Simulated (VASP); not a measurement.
# SrTe (Pm-3m) in VASP: further runs, part 3 of 3

VASP 6.6.1.

## (5) Single point, HSE06

The input, POSCAR:

```
SrTe
1.0
    4.0789690153      0.0000000000      0.0000000000
    0.0000000000      4.0789690153      0.0000000000
    0.0000000000      0.0000000000      4.0789690153
Sr Te
1 1
Direct
    0.0000000000      0.0000000000      0.0000000000
    0.5000000000      0.5000000000      0.5000000000
```

The input, INCAR.step1:

```
ALGO = Normal
EDIFF = 1E-5
ENCUT = 400
GGA = PE
GGA_COMPAT = F
ISIF = 2
ISMEAR = 0
LASPH = T
LCHARG = F
LREAL = F
LWAVE = T
NBANDS = 15
NELM = 120
PREC = Accurate
SIGMA = 0.01
```

The input, INCAR.step2:

```
ALGO = Normal
EDIFF = 1E-6
ENCUT = 400
GGA = PE
GGA_COMPAT = F
HFSCREEN = 0.2079
ISIF = 2
ISMEAR = 0
ISTART = 1
LASPH = T
LCHARG = F
LHFCALC = T
LREAL = F
LWAVE = F
NBANDS = 15
NELM = 120
PREC = Accurate
PRECFOCK = Normal
SIGMA = 0.01
```

The input, KPOINTS:

```
k-points
0
Gamma
  3 3 3
```

The run is started by

```sh
$ cat potpaw_PBE.64/Sr_sv/POTCAR potpaw_PBE.64/Te/POTCAR > POTCAR
$ cp INCAR.step1 INCAR
$ mpirun -np 1 vasp_std > vasp.out
$ cp INCAR.step2 INCAR
$ mpirun -np 1 vasp_std > vasp.out
```

It took 2.3 min on 1 thread of Intel Xeon 8259CL, shared host; peak memory 0.24 GiB.

Results (log left out):

* Free energy: -8.7666 eV
* Pressure: 0.2 GPa
* Band gap on the k mesh: 2.12 eV (least direct gap 2.43 eV)

Levels at points of the mesh, in eV from the valence-band top:
```
           k point  band 4  band 5  band 6  band 7  band 8  band 9  band 10  band 11  band 12  band 13
(0.00, 0.00, 0.00)  -18.84  -11.55   -0.31   -0.31   -0.31    2.12     2.12     2.93     6.12     6.12
```

Caveat: the k points lie up to 0.51 Å⁻¹ apart; the structure was generated, so it needn't be the stable form of SrTe; the PAW data sets were made with another functional, which shifts forces and pressure a little; spin-orbit coupling is left out, which moves the levels of the heavy elements; an odd mesh through Γ misses points on the zone boundary, where band edges can lie.

## (6) The runs side by side

```tsv
level	k mesh	cutoff (eV)	smearing	grid for exact exchange (PRECFOCK)	share of exact exchange	screening parameter	gap on the mesh (eV)	pressure (GPa)
PBE	4 × 4 × 4	500	gaussian 0.5 eV	-	-	-	0.46	0.4
PBE	4 × 4 × 4	500	methfessel-paxton 0.001 eV	-	-	-	0.43	0.5
HSE06	2 × 2 × 2	400	gaussian 0.01 eV	Normal	0.25	0.2079 1/Å	1.06	2.8
HSE06	3 × 3 × 3	400	gaussian 0.01 eV	Normal	0.25	0.2079 1/Å	2.12	0.2
```

Alike in all rows: task single point; potentials or basis VASP PAW PBE potentials, release 64 (Sr_sv, Te); no spin polarisation; cell as given.

Caveats: some runs use coarse meshes; the structure was generated, so it needn't be the stable form of SrTe; spin-orbit coupling is left out, which moves the levels of the heavy elements; semilocal functionals underestimate gaps, and a narrow one can read as zero (at least some runs); the PAW data sets were made with another functional, which shifts forces and pressure a little (at least some runs); so wide a smearing shifts energies and pressures (at least some runs); an odd mesh through Γ misses points on the zone boundary, where band edges can lie (at least some runs).

Total energies depend on the potentials used, so only differences within one code and one set of settings carry meaning.
